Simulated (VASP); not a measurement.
# Co (P6_3/mmc) in VASP: notebook

Runs on Co. Level: PBEsol. Tasks: single point.

Program: VASP 6.6.1. These are calculated values, not measurements. Logs are shortened: lines on timing, memory, paths and dates and some standing lists are left out, and cuts for length are marked.

### Step 1. The cell of the first run

Symmetry: P6_3/mmc, No. 194, hexagonal system. Conventional cell: a = 2.536 Å, b = 2.536 Å, c = 4.118 Å, α = 90.00°, β = 90.00°, γ = 120.00°. Within 3.3 Å of Co (site symmetry -6m2) lie 12 Co at 2.53 to 2.54 Å.

### Step 2. Single point, PBEsol, collinear spin, ferromagnetic start (11.47 Å³/atom)

Input file INCAR:

```
SYSTEM = Co
PREC = Accurate ; ENCUT = 520
EDIFF = 1E-7 ; ISMEAR = -1
SIGMA = 0.05 ; LREAL = .FALSE.
LASPH = .TRUE. ; NELM = 150
ALGO = Normal ; ISIF = 2
LWAVE = .FALSE. ; LCHARG = .FALSE.
ISPIN = 2 ; MAGMOM = 2 2
LORBIT = 11 ; LMAXMIX = 4
GGA = PS ; NBANDS = 20
```

Input file KPOINTS:

```
regular mesh
0
G
  19 19 10
  0 0 0
```

Input file POSCAR:

```
Co
1.0
    2.5356834805      0.0000000000      0.0000000000
   -1.2678417403      2.1959663102      0.0000000000
    0.0000000000      0.0000000000      4.1180935048
Co
2
Direct
    0.3333333333      0.6666666667      0.2500000000
    0.6666666667      0.3333333333      0.7500000000
```

Potentials or basis: VASP PAW PBE potentials, release 64 (Co).

Run with:

```sh
$ cat potpaw_PBE.64/Co/POTCAR > POTCAR
$ mpirun -np 1 vasp_std > vasp.out
```

OUTCAR:

```text
SYSTEM = Co
   PREC = Accurate
   ENCUT = 520
   EDIFF = 1E-7
   ISMEAR = -1
   LREAL = .FALSE.
   LASPH = .TRUE.
   NELM = 150
   ISIF = 2
   ISPIN = 2
   LORBIT = 11
   GGA = PS

 ion  position               nearest neighbor table
   1  0.333  0.667  0.250-   2 2.53   2 2.53   2 2.53   2 2.53   2 2.53   2 2.53
   2  0.667  0.333  0.750-   1 2.53   1 2.53   1 2.53   1 2.53   1 2.53   1 2.53

  LATTYP: Found a hexagonal cell.
 ALAT       =     2.5356834805
 C/A-ratio  =     1.6240566050

  Lattice vectors:

 A1 = (   2.5356834805,   0.0000000000,   0.0000000000)
 A2 = (  -1.2678417403,   2.1959663102,   0.0000000000)
 A3 = (   0.0000000000,   0.0000000000,   4.1180935048)

Analysis of symmetry for initial positions (statically):
=====================================================================
 Subroutine PRICEL returns:
 Original cell was already a primitive cell.

 Routine SETGRP: Setting up the symmetry group for a
 hexagonal supercell.

 Subroutine GETGRP returns: Found 24 space group operations
 (whereof 12 operations were pure point group operations)
 out of a pool of 24 trial point group operations.

The static configuration has the point symmetry D_3d.
 The point group associated with its full space group is D_6h.

Analysis of symmetry for dynamics (positions and initial velocities):
=====================================================================
 Subroutine PRICEL returns:
 Original cell was already a primitive cell.

 Routine SETGRP: Setting up the symmetry group for a
 hexagonal supercell.

 Subroutine GETGRP returns: Found 24 space group operations
 (whereof 12 operations were pure point group operations)
 out of a pool of 24 trial point group operations.

The dynamic configuration has the point symmetry D_3d.
 The point group associated with its full space group is D_6h.

Analysis of structural, dynamic, and magnetic symmetry:
=====================================================================
 Subroutine PRICEL returns:
 Original cell was already a primitive cell.

 Routine SETGRP: Setting up the symmetry group for a
 hexagonal supercell.

 Subroutine GETGRP returns: Found 24 space group operations
 (whereof 12 operations were pure point group operations)
 out of a pool of 24 trial point group operations.

The overall configuration has the point symmetry D_3d.
 The point group associated with its full space group is D_6h.
[... 116 lines left out ...]
   IALGO  =     38    algorithm
   IMIX   =      4    mixing-type and parameters
     AMIX     =   0.40;   BMIX     =  1.00
     AMIX_MAG =   1.60;   BMIX_MAG =  1.00
  volume/ion in A,a.u.               =      11.47        77.37
  Fermi-wavevector in a.u.,A,eV,Ry     =   1.510173  2.853813 31.029752  2.280622
  Thomas-Fermi vector in A             =   2.620398
   LORBIT       =     11    0 simple, 1 ext, 2 COOP (PROOUT), +10 PAW based schemes
   GGA     = PS    functional components
   LHFCALC =     F    Hartree Fock is set to
   AEXX    =    0.0000 exact exchange contribution
   IVDW    =     0    specifies the selected vdW correction
   LEPSILON=     F    determine dielectric tensor
   LRPA    =     F    only Hartree local field effects (RPA)
 spin polarized calculation
  energy-cutoff  :      520.00
  volume of cell :       22.93
 maximum number of plane-waves:       640
 NGX is ok and might be reduce to    20

 number of electron      18.0000006 magnetization       3.2989390

 Free energy of the ion-electron system (eV)
  ---------------------------------------------------
  ext. energy  EPLUGINS =         0.00000000
  ---------------------------------------------------
  free energy    TOTEN  =       -15.32584790 eV

  energy without entropy =      -15.31004547  energy(sigma->0) =      -15.31794669

 E-fermi :   9.3168     XC(G=0): -13.2552

 val. band max:        9.3117352143   @ k =   0.4211   0.1053   0.4000
 cond. band min:       9.3171831723   @ k =   0.1579   0.1053   0.0000
 fundamental gap:      0.0054479580
 Fermi energy:         9.3167977745

 spin component 1

 k-point     1 :       0.0000    0.0000    0.0000
  band No.  band energies     occupation
      1       0.6646      1.00000
      2       4.4080      1.00000
      3       6.7623      1.00000
      4       6.8056      1.00000
      5       6.8056      1.00000
      6       7.0865      1.00000
[... 541 lines left out ...]
     19      31.6058      0.00000
     20      33.2332      0.00000

 [... further k-points ...]

 spin component 2

 k-point     1 :       0.0000    0.0000    0.0000
  band No.  band energies     occupation
      1       0.7116      1.00000
      2       5.3809      1.00000
      3       8.4107      1.00000
      4       8.4652      1.00000
      5       8.4652      1.00000
      6       8.7970      0.99997
[... 541 lines left out ...]
     19      31.9601      0.00000
     20      33.6085      0.00000

 [... further k-points ...]

------------------------ aborting loop because EDIFF is reached ----------------------------------------

  FORCE on cell =-STRESS in cart. coord.  units (eV):
  Direction    XX          YY          ZZ          XY          YZ          ZX
  --------------------------------------------------------------------------------------
  -------------------------------------------------------------------------------------
  Total       -2.7428322     -2.7428322     -2.9260350      0.0000000     -0.0000000      0.0000000
  in kB     -191.6429760   -191.6429760   -204.4434416      0.0000000     -0.0000000      0.0000000
  external PRESSURE =    -195.9097978 kB  Pullay stress =       0.0000000 kB

 VOLUME and BASIS-vectors are now :
 -----------------------------------------------------------------------------
  energy-cutoff  :      520.00
  volume of cell :       22.93
      direct lattice vectors                 reciprocal lattice vectors
     2.535683480  0.000000000  0.000000000     0.394370988  0.227690196  0.000000000
    -1.267841740  2.195966310  0.000000000     0.000000000  0.455380392  0.000000000
     0.000000000  0.000000000  4.118093505     0.000000000  0.000000000  0.242830815

 POSITION                                       TOTAL-FORCE (eV/Angst)
 -----------------------------------------------------------------------------------
     -0.00000      1.46398      1.02952         0.000000     -0.000000      0.000000
      1.26784      0.73199      3.08857        -0.000000      0.000000      0.000000
 -----------------------------------------------------------------------------------
    total drift:                                0.000000     -0.000000     -0.000000

  FREE ENERGIE OF THE ION-ELECTRON SYSTEM (eV)
  ---------------------------------------------------
  free  energy   TOTEN  =       -15.3258479041 eV

  energy  without entropy=      -15.3100454694  energy(sigma->0) =      -15.31794669

 total charge

# of ion       s       p       d       tot
------------------------------------------
    1        0.467   0.479   7.223   8.168
    2        0.467   0.479   7.223   8.168
--------------------------------------------------
tot          0.934   0.957  14.445  16.336

 magnetization (x)

# of ion       s       p       d       tot
------------------------------------------
    1       -0.014  -0.050   1.739   1.675
    2       -0.014  -0.050   1.739   1.675
--------------------------------------------------
tot         -0.028  -0.100   3.478   3.350
```

stdout:

```text
POSCAR found type information on POSCAR Co
 POSCAR found :  1 types and       2 ions
 scaLAPACK will be used
 -----------------------------------------------------------------------------
|                                                                             |
|                                                                             |
|     You enforced a specific xc type in the INCAR file but a different       |
|     I HOPE YOU KNOW WHAT YOU ARE DOING!                                     |
|                                                                             |
 -----------------------------------------------------------------------------

 LDA part: xc-table for (Slater+PW92), standard interpolation
 POSCAR, INCAR and KPOINTS ok, starting setup
 FFT: planning ... GRIDC
 FFT: planning ... GRID_SOFT
 FFT: planning ... GRID
 WAVECAR not read
 entering main loop
```

Run time: 1.8 min. Hardware: 1 thread of Intel Xeon 8481C, shared host; peak memory 0.26 GiB.

Results:

```yaml
Free_energy: -15.3258 eV
Pressure: -19.6 GPa
Net_moment: 3.30 μB per cell
Site_moments: Co +1.68 μB
Valence_electrons_inside_the_program's_atomic_spheres: Co 8.17
```

Caveat: the cell stands under tension; the PAW data sets were made with another functional, which shifts forces and pressure a little.

### Step 3. Single point, PBEsol, collinear spin, ferromagnetic start (zz strain of +1 %)

Input file INCAR:

```
PREC     = Accurate       # precision mode
ENCUT    = 520            # plane-wave cutoff, eV
EDIFF    = 1E-6           # SCF threshold, eV
ISMEAR   = -1             # smearing method
SIGMA    = 0.05           # smearing width, eV
LREAL    = False          # projectors in reciprocal space
LASPH    = True           # aspherical terms in the spheres
NELM     = 150            # most SCF steps
ALGO     = Normal         # electronic algorithm
ISIF     = 2              # what is computed and relaxed
LWAVE    = False          # write WAVECAR
LCHARG   = True           # write CHGCAR
ISPIN    = 2              # spin polarisation
MAGMOM   = 2 2            # initial moments
LORBIT   = 11             # projections on sites
LMAXMIX  = 4              # l up to which the mixer works
GGA      = PS             # functional
LELF     = True           # ELF
LVHAR    = True         
NBANDS   = 20             # bands
```

Input file KPOINTS:

```
regular mesh
0
Gamma
  19 19 10
```

Input file POSCAR:

```
Co
1.0
    2.5190008694      0.0000000000      0.0000000000
   -1.2595004347      2.1815187451      0.0000000000
    0.0000000000      0.0000000000      4.1319100000
Co
2
Direct
    0.3333333333      0.6666666667      0.2500000000
    0.6666666667      0.3333333333      0.7500000000
```

Potentials or basis: VASP PAW PBE potentials, release 64 (Co).

Run with:

```sh
$ cat potpaw_PBE.64/Co/POTCAR > POTCAR
$ mpirun -np 1 vasp_std > vasp.out
```

Wall time 4.6 min (1 thread of AMD EPYC (Zen 3), shared host); peak memory 0.23 GiB.

Results (log left out):

| Item | Value |
| --- | --- |
| Free energy | -15.3499 eV |
| Pressure | -18.1 GPa |
| Net moment | 3.29 μB per cell |
| Site moments | Co +1.67 μB |
| Valence electrons inside the program's atomic spheres | Co 8.19 |

Stress tensor (GPa, compression positive):
```
-16.87   0.00   0.00
  0.00 -16.87   0.00
  0.00   0.00 -20.56
```

Levels at points of the mesh, in eV from the Fermi level:
Spin up:
```csv
k point,band 8,band 9,band 10,band 11,band 12,band 13,band 14,band 15
"(0.00, 0.00, 0.00)",-1.88,-1.88,-0.90,-0.90,-0.26,5.72,21.71,23.94
"(0.00, 0.00, 0.50)",-2.57,-1.19,-1.19,-1.19,-1.19,14.09,14.09,22.39
```
Spin down:
| k point | band 3 | band 4 | band 5 | band 6 | band 7 | band 8 | band 9 | band 10 | band 11 | band 12 |
| --- | --- | --- | --- | --- | --- | --- | --- | --- | --- | --- |
| (0.00, 0.00, 0.00) | -0.98 | -0.87 | -0.87 | -0.55 | -0.55 | -0.27 | -0.08 | -0.08 | 1.01 | 1.01 |
| (0.00, 0.00, 0.50) | -1.48 | -1.48 | -0.92 | -0.92 | -0.92 | -0.92 | 0.69 | 0.69 | 0.69 | 0.69 |

Caveat: the cell differs from its parent crystal (zz strain of +1 %); the cell stands under tension; the PAW data sets were made with another functional, which shifts forces and pressure a little.
